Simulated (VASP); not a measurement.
Wanted: the native input for a VASP 6.6.1 run.

* Task: single point
* Functional: PBE
* Potentials or basis: VASP PAW PBE potentials, release 64 (Ga_d, Cr_pv, O)
* Cutoff: 520 eV
* k mesh: 6 × 6 × 6
* Occupations: gaussian, width 0.1 eV
* Spin: collinear spin, ferromagnetic start
* Starting moments: [0.0, 0.0, 3.0, 3.0, 0.0, 0.0, 0.0, 0.0, 0.0, 0.0] μB
* Hubbard terms: Cr d U = 3.7 eV
* Dipole correction: no
* Further INCAR settings: ALGO = Normal; EDIFF = 1e-06; NBANDS = 58

The structure of CrGaO3 lies in POSCAR:

```
CrGaO3
1.0
    2.4726628900      1.4275925900      4.5200962700
   -2.4726628900      1.4275925900      4.5200962700
    0.0000000000     -2.8551851700      4.5200962700
Ga Cr O
2 2 6
Direct
    0.3474800000      0.3474800000      0.3474800000
    0.1525200000      0.1525200000      0.1525200000
    0.6525200000      0.6525200000      0.6525200000
    0.8474800000      0.8474800000      0.8474800000
    0.5558000000      0.9442000000      0.2500000000
    0.2500000000      0.5558000000      0.9442000000
    0.9442000000      0.2500000000      0.5558000000
    0.4442000000      0.0558000000      0.7500000000
    0.7500000000      0.4442000000      0.0558000000
    0.0558000000      0.7500000000      0.4442000000
```

The input as run:

INCAR

```
SYSTEM = CrGaO3
PREC = Accurate ; ENCUT = 520
EDIFF = 1E-6 ; ISMEAR = 0
SIGMA = 0.1 ; LREAL = .FALSE.
LASPH = .TRUE. ; NELM = 150
ALGO = Normal ; ISIF = 2
LWAVE = .FALSE. ; LCHARG = .TRUE.
ISPIN = 2 ; MAGMOM = 0 0 3 3 0 0 0 0 0 0
LORBIT = 11 ; LMAXMIX = 4
LDAU = .TRUE. ; LDAUTYPE = 2
LDAUL = -1 2 -1 ; LDAUU = 0 3.7 0
LDAUJ = 0 0 0 ; LDAUPRINT = 1
GGA = PE ; LELF = .TRUE.
LVHAR = .TRUE. ; NBANDS = 58
```

KPOINTS

```
regular mesh
0
G
  6 6 6
  0 0 0
```

Potentials or basis: VASP PAW PBE potentials, release 64 (Ga_d, Cr_pv, O).

Launch:

```bash
$ cat potpaw_PBE.64/Ga_d/POTCAR potpaw_PBE.64/Cr_pv/POTCAR potpaw_PBE.64/O/POTCAR > POTCAR
$ mpirun -np 1 vasp_std > vasp.out
```

Results of the run:

```yaml
Pressure: 15.8 GPa
Largest_force: 1.323 eV/Å
Band_gap_on_the_k_mesh: 3.09 eV (least direct gap 3.14 eV)
Net_moment: 6.00 μB per cell
Site_moments: Ga +0.03; Cr +2.94; O -0.02 μB
Valence_electrons_inside_the_program's_atomic_spheres: Ga 11.70; Cr 10.71; O 5.09
```

Caveat: the cell stands under pressure; the run started ferromagnetic, and an antiferromagnetic order may lie lower in energy; forces of over 1 eV/Å act on the atoms, so gaps and moduli don't describe the material at rest.

It took 7.9 min on 1 thread of Intel(R) Xeon(R) Platinum 8259CL CPU @ 2.50GHz (Skylake/Cascade Lake) (shared host), peak memory 0.45 GiB.
